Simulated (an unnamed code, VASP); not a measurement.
Two plane-wave programs on Cu

```xyz
1
Lattice="0.0000 1.8075 1.8075 1.8075 0.0000 1.8075 1.8075 1.8075 0.0000" Properties=species:S:1:pos:R:3 pbc="T T T"
Cu    0.0000    0.0000    0.0000
```

Alike in both runs: task relaxation of cell and atoms; functional LDA; k mesh 18 × 18 × 18; occupations fermi-dirac, width 0.05 eV; no spin polarisation.

```csv
,VASP,unnamed code
version,VASP 6.6.1,unnamed code
potentials or method,"VASP PAW LDA potentials, release 64 (Cu_sv_GW)",plane-wave PAW DFT
plane-wave cutoff (eV),820,420
valence electrons in the cell,19,19
```

VASP gave:

| Quantity | Value |
| --- | --- |
| relaxed volume (Å³/atom) | 10.90 |
| relaxed length of the cell vector where the two differ most in proportion (Å) | 2.488 |

Task: What did the unnamed code give for the same quantities?

Result: Relaxed volume (Å³/atom): 10.89; relaxed length of the cell vector where the two differ most in proportion (Å): 2.488.

The unnamed code warns that its potentials were made for another functional, while VASP's fit it. LDA's correlation is that of Perdew and Zunger in VASP and of Perdew and Wang (1992) in the unnamed code.

Run times:

|  | VASP | unnamed code |
| --- | --- | --- |
| wall time | not given | 4.4 s |
| run on | 1 core | 2 threads |
| processor | Intel Xeon Platinum 8375C (Ice Lake) | AMD EPYC 7R13 (Zen 3) |
| launch command | `mpirun -np 1 vasp_std > vasp.out` | `dft run input.yaml --threads 2 --pin off --max-ram 30146MiB --backend cpu --events-out ev --progress --plain --runs-dir out` |

Each time is that of a single run on a shared host, so it is rough. The unnamed code's time covers its whole relaxation, of 6 steps. The unnamed code was a development build. These times show the scale of the cost.
